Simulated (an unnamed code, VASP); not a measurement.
# Two plane-wave programs on Hg

File INCAR:

```
  ALGO = Normal
  EDIFF = 1E-7
  EDIFFG = -0.01
  ENCUT = 500
  GGA = PE
  GGA_COMPAT = F
  IBRION = 2
  ISIF = 3
  ISMEAR = -1
  LASPH = T
  LCHARG = F
  LREAL = F
  LWAVE = F
  NELM = 120
  NELMIN = 4
  NSW = 80
  PREC = Accurate
  SIGMA = 0.1
```

KPOINTS

```
k-points
0
Gamma
  11 11 3
```

The input POSCAR:

```
Hg
1.0
    3.1954827370      0.0000000000      0.0000000000
   -1.5977413685      2.7673692276      0.0000000000
    0.0000000000      0.0000000000     10.4364466190
Hg
4
Direct
    0.0000000000      0.0000000000      0.0000000000
    0.0000000000      0.0000000000      0.5000000000
    0.3333333333      0.6666666667      0.2500000000
    0.6666666667      0.3333333333      0.7500000000
```

Input for the unnamed code:

```yaml
crystal:
  lattice:
    - [3.195482737, 0.0, 0.0]
    - [-1.5977413685, 2.7673692276, 0.0]
    - [0.0, 0.0, 10.436446619]
  atoms:
    - { symbol: Hg, position: [0.0, 0.0, 0.0] }
    - { symbol: Hg, position: [0.0, 0.0, 0.5] }
    - { symbol: Hg, position: [0.3333333333, 0.6666666667, 0.25] }
    - { symbol: Hg, position: [0.6666666667, 0.3333333333, 0.75] }
hamiltonian:
  xc: pbe
  pseudopotentials:
    kind: paw
    paw:
      Hg: "pseudopotentials/Hg.paw"
basis:
  ecutwfc: 420
  fft_grid_basis: typed
kpoints:
  mp_grid: { grid: [11, 11, 3], shift: [0, 0, 0] }
magnetization:
  spin_polarized: false
scf:
  occupations: { method: fermi_dirac, width: 0.1 }
relax:
  max_steps: 60
  f_tol: 0.01
  cell: {}
```

Alike in both runs: task relaxation of cell and atoms; functional PBE; k mesh 11 × 11 × 3; occupations fermi-dirac, width 0.1 eV; no spin polarisation.

|  | VASP | unnamed code |
| --- | --- | --- |
| version | VASP 6.6.1 | unnamed code |
| potentials or method | VASP PAW PBE potentials, release 64 (Hg), cutoff 500 eV | plane waves (420 eV) with PAW, scalar-relativistic |
| valence electrons in the cell | 48 | 80 |

The unnamed code gave:

| Item | Value |
| --- | --- |
| relaxed volume (Å³/atom) | 31.13 |
| relaxed cell length with the largest relative difference (Å) | 11.301 |

Problem. Estimate VASP's values.

Solution. Relaxed volume (Å³/atom): 31.33; relaxed cell length with the largest relative difference (Å): 11.350.

VASP's potentials hold 48 valence electrons a cell and the unnamed code's 80, so a difference there can come from the potentials and not from the codes.

Neither program's run includes spin-orbit coupling. Noted on VASP's run: the volume moved by over 15 %.

How long it took:

- unnamed code: 80 s of wall time on 1 thread of an Intel Xeon Platinum 8259CL (Skylake/Cascade Lake), started by `dft run input.yaml --threads 1 --pin off --max-ram 3584MiB --backend cpu --events-out ev --progress --plain --runs-dir out`.

Each run was timed once on a shared host, so it is rough. The unnamed code's time covers its whole relaxation, of 10 steps. The unnamed code was a development build. These times show the scale of the cost.
